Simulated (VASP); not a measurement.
# Sn (Fd-3m) in VASP: further runs

Runs on Sn. Level: PBEsol. Tasks: single point, relaxation of cell and atoms.

All numbers are computed with VASP 6.6.1; they aren't measurements. Logs are shortened: lines on timing, memory, paths and dates and some standing lists are left out, and cuts for length are marked.

### Step 1. The cell of the first run

It takes space group Fd-3m (No. 227, cubic). The conventional cell has a = 6.262 Å, b = 6.262 Å, c = 6.262 Å, α = 90.00°, β = 90.00°, γ = 90.00°. Sn (site symmetry -43m) has 4 Sn at 2.71 Å within 3.6 Å.

This isn't the form of Sn at room conditions, which is tetragonal (white tin).

### Step 2. Single point, PBEsol

Input file INCAR:

```
SYSTEM = Sn
PREC = Accurate ; ENCUT = 520
EDIFF = 1E-7 ; ISMEAR = 0
SIGMA = 0.1 ; LREAL = .False.
LASPH = .True. ; NELM = 80
ALGO = Normal ; ISIF = 2
LWAVE = .False. ; LCHARG = .True.
GGA = PS ; LELF = .True.
LVHAR = .True. ; NBANDS = 21
```

Input file KPOINTS:

```
regular mesh
0
Gamma
  6 6 6
  0 0 0
```

Input file POSCAR:

```
Sn
1.0
    0.0000000000      3.1311609358      3.1311609358
    3.1311609358      0.0000000000      3.1311609358
    3.1311609358      3.1311609358      0.0000000000
Sn
2
Direct
    0.5000000000      0.5000000000      0.5000000000
    0.7500000000      0.7500000000      0.7500000000
```

Potentials or basis: VASP PAW PBE potentials, release 64 (Sn_d).

Started as:

```console
cat potpaw_PBE.64/Sn_d/POTCAR > POTCAR
mpirun -np 1 vasp_std > vasp.out
```

OUTCAR:

```text
SYSTEM = Sn
   PREC = Accurate
   ENCUT = 520
   EDIFF = 1E-7
   ISMEAR = 0
   LREAL = .False.
   LASPH = .True.
   NELM = 80
   ISIF = 2
   GGA = PS

 ion  position               nearest neighbor table
   1  0.500  0.500  0.500-   2 2.71   2 2.71   2 2.71   2 2.71
   2  0.750  0.750  0.750-   1 2.71   1 2.71   1 2.71   1 2.71

  LATTYP: Found a face centered cubic cell.
 ALAT       =     6.2623218716

  Lattice vectors:

 A1 = (   0.0000000000,   3.1311609358,   3.1311609358)
 A2 = (   3.1311609358,   0.0000000000,   3.1311609358)
 A3 = (   3.1311609358,   3.1311609358,   0.0000000000)

Analysis of symmetry for initial positions (statically):
=====================================================================
 Subroutine PRICEL returns:
 Original cell was already a primitive cell.

 Routine SETGRP: Setting up the symmetry group for a
 face centered cubic supercell.

 Subroutine GETGRP returns: Found 48 space group operations
 (whereof 24 operations were pure point group operations)
 out of a pool of 48 trial point group operations.

The static configuration has the point symmetry T_d .
 The point group associated with its full space group is O_h .

Analysis of symmetry for dynamics (positions and initial velocities):
=====================================================================
 Subroutine PRICEL returns:
 Original cell was already a primitive cell.

 Routine SETGRP: Setting up the symmetry group for a
 face centered cubic supercell.

 Subroutine GETGRP returns: Found 48 space group operations
 (whereof 24 operations were pure point group operations)
 out of a pool of 48 trial point group operations.

The dynamic configuration has the point symmetry T_d .
 The point group associated with its full space group is O_h .

 Subroutine INISYM returns: Found 48 space group operations
 (whereof 24 operations are pure point group operations),
 and found     1 'primitive' translations

----------------------------------------------------------------------------------------

                                     Primitive cell

  volume of cell :      61.3969

  direct lattice vectors                    reciprocal lattice vectors
     0.000000000  3.131160936  3.131160936    -0.159685181  0.159685181  0.159685181
     3.131160936  0.000000000  3.131160936     0.159685181 -0.159685181  0.159685181
     3.131160936  3.131160936  0.000000000     0.159685181  0.159685181 -0.159685181

  length of vectors
[... 71 lines left out ...]
   ENCUT  =  520.0 eV  38.22 Ry    6.18 a.u.   8.23  8.23  8.23*2*pi/ulx,y,z
   NELM   =     80;   NELMIN=  2; NELMDL= -5     # of ELM steps
   EDIFF  = 0.1E-06   stopping-criterion for ELM
   LREAL  =      F    real-space projection
   EDIFFG = 0.1E-05   stopping-criterion for IOM
   NSW    =      0    number of steps for IOM
   IBRION =     -1    ionic relax: 0-MD 1-quasi-New 2-CG
   NFREE  =      0    steps in history (QN), initial steepest desc. (CG)
   ISIF   =      2    stress and relaxation
   ISYM   =      2    0-nonsym 1-usesym 2-fastsym
   POTIM  = 0.5000    time-step for ionic-motion
   TEBEG  =    0.0;   TEEND  =   0.0 temperature during run
   PSTRESS=    0.0 pullay stress
   NELECT =      28.0000    total number of electrons
   NUPDOWN=      -1.0000    fix difference up-down
   EMIN   =  10.00;   EMAX   =-10.00  energy-range for DOS
   EFERMI =   0.00;   METHOD = LEGACY
   ISMEAR =     0;   SIGMA  =   0.10  broadening in eV -4-tet -1-fermi 0-gaus
   EFERMI_NEDOS =   21; number of points for ismear=-14 and -15
   IALGO  =     38    algorithm
   IMIX   =      4    mixing-type and parameters
     AMIX     =   0.40;   BMIX     =  1.00
     AMIX_MAG =   1.60;   BMIX_MAG =  1.00
  volume/ion in A,a.u.               =      30.70       207.16
  Fermi-wavevector in a.u.,A,eV,Ry     =   1.260121  2.381283 21.604745  1.587904
  Thomas-Fermi vector in A             =   2.393646
   LORBIT       =      0    0 simple, 1 ext, 2 COOP (PROOUT), +10 PAW based schemes
   GGA     = PS    functional components
   LHFCALC =     F    Hartree Fock is set to
   AEXX    =    0.0000 exact exchange contribution
   IVDW    =     0    specifies the selected vdW correction
   LEPSILON=     F    determine dielectric tensor
   LRPA    =     F    only Hartree local field effects (RPA)
 non-spin polarized calculation
 Gauss-broadening in eV      SIGMA  =   0.10
  energy-cutoff  :      520.00
  volume of cell :       61.40
 maximum number of plane-waves:      1676
 NGX is ok and might be reduce to    36
   NGX = 17   NGY = 17   NGZ = 17

 number of electron      27.9999994 magnetization

 Free energy of the ion-electron system (eV)
  ---------------------------------------------------
  ext. energy  EPLUGINS =         0.00000000
  ---------------------------------------------------
  free energy    TOTEN  =        -8.25330959 eV

  energy without entropy =       -8.25161160  energy(sigma->0) =       -8.25246059

 E-fermi :   6.7979     XC(G=0):  -9.5386

 val. band max:        6.7880179226   @ k =   0.0000   0.0000   0.0000
 cond. band min:       6.8644261768   @ k =   0.5000   0.0000   0.0000
 fundamental gap:      0.0764082543
 Fermi energy:         6.7979258493

 k-point     1 :       0.0000    0.0000    0.0000
  band No.  band energies     occupation
      1     -15.1530      2.00000
      2     -15.1530      2.00000
      3     -15.1530      2.00000
      4     -15.0766      2.00000
      5     -15.0766      2.00000
      6     -14.6645      2.00000
[... 373 lines left out ...]
     20      16.3904      0.00000
     21      17.4285      0.00000

------------------------ aborting loop because EDIFF is reached ----------------------------------------

  FORCE on cell =-STRESS in cart. coord.  units (eV):
  Direction    XX          YY          ZZ          XY          YZ          ZX
  --------------------------------------------------------------------------------------
  -------------------------------------------------------------------------------------
  Total        2.8314278      2.8314278      2.8314278      0.0000000      0.0000000     -0.0000000
  in kB       73.8873200     73.8873200     73.8873200      0.0000000      0.0000000     -0.0000000
  external PRESSURE =      73.8873200 kB  Pullay stress =       0.0000000 kB

 VOLUME and BASIS-vectors are now :
 -----------------------------------------------------------------------------
  energy-cutoff  :      520.00
  volume of cell :       61.40
      direct lattice vectors                 reciprocal lattice vectors
     0.000000000  3.131160936  3.131160936    -0.159685181  0.159685181  0.159685181
     3.131160936  0.000000000  3.131160936     0.159685181 -0.159685181  0.159685181
     3.131160936  3.131160936  0.000000000     0.159685181  0.159685181 -0.159685181

 POSITION                                       TOTAL-FORCE (eV/Angst)
 -----------------------------------------------------------------------------------
      3.13116      3.13116      3.13116        -0.000000     -0.000000     -0.000000
      4.69674      4.69674      4.69674         0.000000      0.000000      0.000000
 -----------------------------------------------------------------------------------
    total drift:                                0.000000      0.000000      0.000000

  FREE ENERGIE OF THE ION-ELECTRON SYSTEM (eV)
  ---------------------------------------------------
  free  energy   TOTEN  =        -8.2533095946 eV

  energy  without entropy=       -8.2516115953  energy(sigma->0) =       -8.25246059
```

stdout:

```text
POSCAR found type information on POSCAR Sn
 POSCAR found :  1 types and       2 ions
 scaLAPACK will be used
 -----------------------------------------------------------------------------
|                                                                             |
|                                                                             |
|     You enforced a specific xc type in the INCAR file but a different       |
|     I HOPE YOU KNOW WHAT YOU ARE DOING!                                     |
|                                                                             |
 -----------------------------------------------------------------------------

 LDA part: xc-table for (Slater+PW92), standard interpolation
 POSCAR, INCAR and KPOINTS ok, starting setup
 FFT: planning ... GRIDC
 FFT: planning ... GRID_SOFT
 FFT: planning ... GRID
 WAVECAR not read
 entering main loop
```

Wall time 9.8 s (1 thread of Intel Xeon 6975P-C (Granite Rapids), shared host); peak memory 0.19 GiB.

What came out:

```
Free energy            : -8.2533 eV
Pressure               : 7.4 GPa
Band gap on the k mesh : zero (filled and empty bands touch)
```

Caveat: the cell stands under pressure; the PAW data sets were made with another functional, which shifts forces and pressure a little; spin-orbit coupling is left out, which moves the levels of the heavy elements.

(Part 1 of 2 ends here.)

The gap in the log of VASP goes by the Fermi energy; the results here count the filled bands.